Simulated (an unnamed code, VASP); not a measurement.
# One calculation of TiRuN2, two programs

```
CELL_PARAMETERS angstrom
3.08984 0.00000 0.00000
-1.54492 2.67588 0.00000
0.00000 0.00000 5.22172
ATOMIC_POSITIONS crystal
Ti 0.00000 0.00000 0.96133
Ru 0.33333 0.66667 0.40118
N 0.33333 0.66667 0.78725
N 0.66667 0.33333 0.22225
```

Alike in both runs: task single point; functional r2SCAN; k mesh 12 × 12 × 8; occupations gaussian, width 0.1 eV; no spin polarisation.

```csv
,VASP,unnamed code
version,VASP 6.6.1,unnamed code
potentials or method,"VASP PAW PBE potentials, release 64 (Ti_sv, Ru_pv, N)","scalar-relativistic, plane waves, PAW"
plane-wave cutoff (eV),660,500
valence electrons in the cell,36,38
```

The unnamed code gave:

- gap on the k mesh at the Fermi level (eV): none
- pressure (GPa): -3.5
- traceless stress, the component that is largest in VASP (GPa): 0.95
- rms of the force components (eV/Å): 0.083

Task: What did VASP give for the same quantities?

Result: gap on the k mesh at the Fermi level (eV): none; pressure (GPa): -2.4; traceless stress, the component that is largest in VASP (GPa): 0.91; rms of the force components (eV/Å): 0.072.

VASP's potentials were made for PBE, not for r2SCAN. Atom by atom the forces differ by 0.021 eV/Å (rms over components). A gap of «none» marks a metal or a gap that the smearing closes. The functional is the same, so the differences come from potentials, cutoffs and numerics. VASP's potentials hold 36 valence electrons a cell and the unnamed code's 38, so a difference there can come from the potentials and not from the codes.

How long it took:

- unnamed code: 129 s of wall time on 1 thread of an Intel Xeon at 2.7 GHz, started by `dft run input.yaml --threads 1 --pin off --max-ram 2560MiB --backend cpu --events-out ev --progress --plain --runs-dir out`.

Each time is that of a single run on a shared host, so it is rough. A run may also have computed things that aren't shown. The unnamed code was a development build.
